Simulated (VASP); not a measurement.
Wanted: the native input for a VASP 6.6.1 run.

| Item | Value |
| --- | --- |
| Task | electric field gradients |
| Functional | PBE |
| Potentials or basis | VASP PAW PBE potentials, release 64 (Nb_sv) |
| Cutoff | 520 eV |
| k mesh | 16 × 16 × 16 |
| Occupations | fermi-dirac, width 0.08 eV |
| Spin | no spin polarisation |
| Dipole correction | no |
| Further INCAR settings | ALGO = Normal; EDIFF = 1e-08; NBANDS = 12 |

The structure of Nb lies in POSCAR:

```
Nb
1.0
   -1.6658721214      1.6658721214      1.6658721214
    1.6658721214     -1.6658721214      1.6658721214
    1.6658721214      1.6658721214     -1.6658721214
Nb
1
Direct
    0.0000000000      0.0000000000      0.0000000000
```

This cell differs from its parent crystal: volume scaled by 1.02.

These files were run (other wordings do the same):

INCAR

```
SYSTEM = Nb
ALGO = Normal
EDIFF = 1E-8
ENCUT = 520
GGA = PE
ISIF = 2
ISMEAR = -1
LASPH = .TRUE.
LCHARG = .FALSE.
LEFG = .TRUE.
LREAL = .FALSE.
LWAVE = .FALSE.
NBANDS = 12
NELM = 100
PREC = Accurate
SIGMA = 0.08
```

KPOINTS

```
k-points
0
G
  16 16 16
  0 0 0
```

Potentials or basis: VASP PAW PBE potentials, release 64 (Nb_sv).

Run with:

```sh
$ cat potpaw_PBE.64/Nb_sv/POTCAR > POTCAR
$ mpirun -np 1 vasp_std > vasp.out
```

Results of the run:

* Pressure: -3.5 GPa

Caveat: without QUAD_EFG the Cq values of the log hold for a quadrupole moment of 1 mb, not for the nuclei.

Wall time 12 s on 1 thread of Intel(R) Xeon(R) 6975P-C (Granite Rapids) (shared host), peak memory 0.15 GiB.
